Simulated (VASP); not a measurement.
Set up this calculation in VASP 6.6.1, as the native input.

| Quantity | Value |
| --- | --- |
| Task | single point |
| Functional | PBEsol |
| Dispersion | D3(BJ) |
| Potentials or basis | VASP PAW PBE potentials, release 64 (Si, C, As) |
| Cutoff | 520 eV |
| k mesh | 1 × 1 × 1, shifted |
| Occupations | fermi-dirac, width 0.05 eV |
| Spin | no spin polarisation |
| Dipole correction | no |
| Further INCAR settings | LREAL = Auto; ALGO = Normal; EDIFF = 1e-06; NBANDS = 138; ISYM = 0 |

The structure of Si27AsC25 (a cell with a defect) lies in POSCAR:

```
Si27AsC25
1.0
    0.0000000000      6.5352800000      6.5352800000
    6.5352800000      0.0000000000      6.5352800000
    6.5352800000      6.5352800000      0.0000000000
Si C As
27 25 1
Direct
    0.9903450000      0.0010100000      0.0030250000
    0.6790690000      0.9806470000      0.0031650000
    0.9857830000      0.6833380000      0.9974590000
    0.9979080000      0.9819030000      0.6578520000
    0.3336160000      0.3331030000      0.3368990000
    0.6595820000      0.6672810000      0.0027600000
    0.6746660000      0.9812780000      0.6649450000
    0.9994630000      0.6703720000      0.6827430000
    0.6662460000      0.6871240000      0.6479420000
    0.9830390000      0.0085080000      0.3281060000
    0.3275560000      0.3496840000      0.9910600000
    0.6678210000      0.9952140000      0.3254910000
    0.9916440000      0.6756700000      0.3053870000
    0.3327130000      0.3207810000      0.6609400000
    0.6581460000      0.6690390000      0.3265450000
    0.0088700000      0.3293100000      0.9839730000
    0.3142330000      0.9987570000      0.3375150000
    0.6825320000      0.3454650000      0.0086590000
    0.0009480000      0.3347190000      0.6663230000
    0.3519040000      0.6623220000      0.3304020000
    0.6503110000      0.3321340000      0.6672210000
    0.3450320000      0.9914010000      0.0053070000
    0.0019210000      0.3226520000      0.3469590000
    0.3181710000      0.6744670000      0.9940360000
    0.3492990000      0.9865810000      0.6706760000
    0.6858810000      0.3470510000      0.3191430000
    0.3429800000      0.6457860000      0.6584190000
    0.0674880000      0.0987510000      0.0827390000
    0.7428910000      0.0790070000      0.0922260000
    0.1146120000      0.7255630000      0.0803660000
    0.0734840000      0.0732410000      0.7729210000
    0.7538500000      0.7506470000      0.0670950000
    0.7468160000      0.0945760000      0.7552650000
    0.0592610000      0.7601110000      0.7446610000
    0.7588700000      0.7331050000      0.7282410000
    0.0650990000      0.1103030000      0.4191020000
    0.7610230000      0.0631370000      0.4181450000
    0.0909310000      0.7279960000      0.4260590000
    0.4172570000      0.4055410000      0.7673320000
    0.7544530000      0.7285000000      0.4099100000
    0.0756660000      0.4253700000      0.0784420000
    0.4250540000      0.0591040000      0.4327940000
    0.7678930000      0.4138350000      0.0885070000
    0.0797380000      0.4072690000      0.7531050000
    0.4023250000      0.7369070000      0.4472580000
    0.7357240000      0.4327190000      0.7474810000
    0.4056580000      0.0678410000      0.0957320000
    0.0822770000      0.4109270000      0.4363570000
    0.4264170000      0.7377650000      0.0764040000
    0.3919400000      0.0735010000      0.7690840000
    0.7488990000      0.3922690000      0.4294550000
    0.4365300000      0.7347300000      0.7411030000
    0.3897710000      0.4253050000      0.4406160000
```

The input as run:

INCAR

```
SYSTEM = Si27AsC25
PREC = Accurate ; ENCUT = 520
EDIFF = 1E-6 ; ISMEAR = -1
SIGMA = 0.05 ; LREAL = Auto
LASPH = .True. ; NELM = 120
ALGO = Normal ; ISIF = 2
LWAVE = .False. ; LCHARG = .False.
GGA = PS ; IVDW = 12
ISYM = 0 ; NBANDS = 138
GGA_COMPAT = .False.
```

KPOINTS

```
Automatic mesh
0
Gamma
  1 1 1
  0.25 0.25 0.25
```

Potentials or basis: VASP PAW PBE potentials, release 64 (Si, C, As).

The run is started by

```sh
$ cat potpaw_PBE.64/Si/POTCAR potpaw_PBE.64/C/POTCAR potpaw_PBE.64/As/POTCAR > POTCAR
$ mpirun -np 1 vasp_std > vasp.out
```

Results of the run:

```
Pressure                   : 16.1 GPa
Largest force              : 28.208 eV/Å
Band gap on the k mesh     : zero (an odd number of electrons rules out a gap without spin polarisation)
Dispersion energy per atom : -0.253 eV
```

Caveat: the k points lie up to 0.42 Å⁻¹ apart, too coarse for converged energies and pressures of a metal; three body term missing; the PAW data sets were made with another functional, which shifts forces and pressure a little; an odd number of electrons without spin polarisation forces a metal; a magnetic or distorted state may lie lower.

Run time: 19 min on 1 thread of Intel Xeon 8481C, on a shared host, peak memory 0.78 GiB.
